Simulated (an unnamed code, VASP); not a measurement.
One calculation of Re, two programs

Contents of INCAR:

```
SYSTEM = Re
ALGO = Normal
EDIFF = 1E-6
ENCUT = 560
GGA = PS
GGA_COMPAT = .FALSE.
ISIF = 2
ISMEAR = 0
LASPH = .TRUE.
LCHARG = .FALSE.
LREAL = .FALSE.
LWAVE = .FALSE.
NBANDS = 22
NELM = 120
PREC = Accurate
SIGMA = 0.15
```

The input KPOINTS:

```
k-points
0
G
  18 18 10
  0 0 0
```

Contents of POSCAR:

```
Re
1.0
    2.7731227596      0.0000000000      0.0000000000
   -1.3865613798      2.4015947577      0.0000000000
    0.0000000000      0.0000000000      4.4801695417
Re
2
Direct
    0.3333333333      0.6666666667      0.2031878430
    0.6666666667      0.3333333333      0.7968121570
```

Input for the unnamed code:

```yaml
crystal:
  lattice:
    - [2.7731227596, 0.0, 0.0]
    - [-1.3865613798, 2.4015947577, 0.0]
    - [0.0, 0.0, 4.4801695417]
  atoms:
    - { symbol: Re, position: [0.3333333333, 0.6666666667, 0.203187843] }
    - { symbol: Re, position: [0.6666666667, 0.3333333333, 0.796812157] }
basis:
  ecutwfc: 420
kpoints:
  mp_grid: { grid: [18, 18, 10] }
hamiltonian:
  xc: pbesol
  pseudopotentials: { kind: paw }
scf:
  occupations: { method: gaussian, width: 0.15 }
output:
  forces: true
  stress: true
  eigenvalues: true
```

Change from the starting cell: mode 4 frozen in at -0.208 Å, equal normal strain along x, y and z +0.0083.

Alike in both runs: task single point; functional PBEsol; k mesh 18 × 18 × 10; occupations gaussian, width 0.15 eV; no spin polarisation.

```csv
,VASP,unnamed code
version,VASP 6.6.1,unnamed code
potentials or method,"VASP PAW PBE potentials, release 64 (Re_sv_GW)","scalar-relativistic, plane waves, PAW"
plane-wave cutoff (eV),560,420
valence electrons in the cell,30,30
```

```tsv
	VASP	unnamed code	unnamed code less VASP
gap on the k mesh at the Fermi level (eV)	none	none	-
pressure (GPa)	19.5	21.3	+1.84
traceless stress, the component that is largest in VASP (GPa)	11.68	11.57	-0.109
rms of the force components (eV/Å)	3.534	3.536	+0.0023
```

VASP's potentials were made for PBE, not for PBEsol. Atom by atom the forces differ by 0.002 eV/Å (rms over components). A gap of «none» marks a metal or a gap that the smearing closes.

Spin-orbit coupling is off throughout.

How long it took:

|  | unnamed code | VASP |
| --- | --- | --- |
| wall time | 15 s | not given |
| run on | 1 thread | 1 core |
| processor | Arm Neoverse N1 | Intel Xeon Platinum 8375C (Ice Lake) |
| launch command | `dft run input.yaml --threads 1 --pin off --max-ram 2048MiB --backend cpu --events-out ev --progress --plain --runs-dir out` | `mpirun -np 1 vasp_std > vasp.out` |

Each run was timed once on a shared host, so it is rough. A time includes anything else that the run computed. The unnamed code was a development build.
